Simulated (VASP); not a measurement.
Crystal: InPd.

```
In Pd
1.0
     3.27188    0.00000    0.00000
     0.00000    3.27188    0.00000
     0.00000    0.00000    3.27188
In Pd
1 1
Direct
  0.00000 0.00000 0.00000
  0.50000 0.50000 0.50000
```

| Item | Value |
| --- | --- |
| Program | VASP 6.6.1 |
| Task | relaxation of cell and atoms |
| Functional | PBEsol-based screened hybrid with 25 % exact exchange |
| Potentials or basis | VASP PAW PBE potentials, release 64 (In_d, Pd) |
| Cutoff | 600 eV |
| k mesh | 4 × 4 × 4 |
| Occupations | fermi-dirac, width 0.05 eV |
| Spin | no spin polarisation |

At the start: pressure -4.8 GPa; volume 17.51 Å³/atom.

**Question.** How do energy, volume and symmetry change on relaxing?

**Answer.** Over 3 steps the energy falls by 9.4 meV/atom and the volume is 16.91 Å³/atom (-3.4 %); space group Pm-3m (No. 221, to 0.1 Å) before and after.

The path:
| step | energy change (eV) | largest force (eV/Å) | pressure (GPa) | volume (Å³) |
| --- | --- | --- | --- | --- |
| 1 | 0.0000 | 0.0000 | -4.76 | 35.03 |
| 2 | 0.0096 | 0.0000 | 6.93 | 32.45 |
| 3 | -0.0187 | 0.0000 | -0.03 | 33.83 |

Final structure:
```
CELL_PARAMETERS angstrom
3.23419 0.00000 0.00000
0.00000 3.23419 0.00000
0.00000 0.00000 3.23419
ATOMIC_POSITIONS crystal
In 0.00000 0.00000 0.00000
Pd 0.50000 0.50000 0.50000
```

Caveat: the k points lie up to 0.49 Å⁻¹ apart in the final cell, too coarse for converged energies and pressures of a metal; the PAW data sets were made with another functional, which shifts forces and pressure a little.

Timing: the VASP run behind this (2 atoms in its input) took 40 min of wall time on one MPI rank of Intel Xeon Platinum 8259CL (Skylake/Cascade Lake). The command was `mpirun -np 1 vasp_std > vasp.out`. The host was shared, so the time is rough.
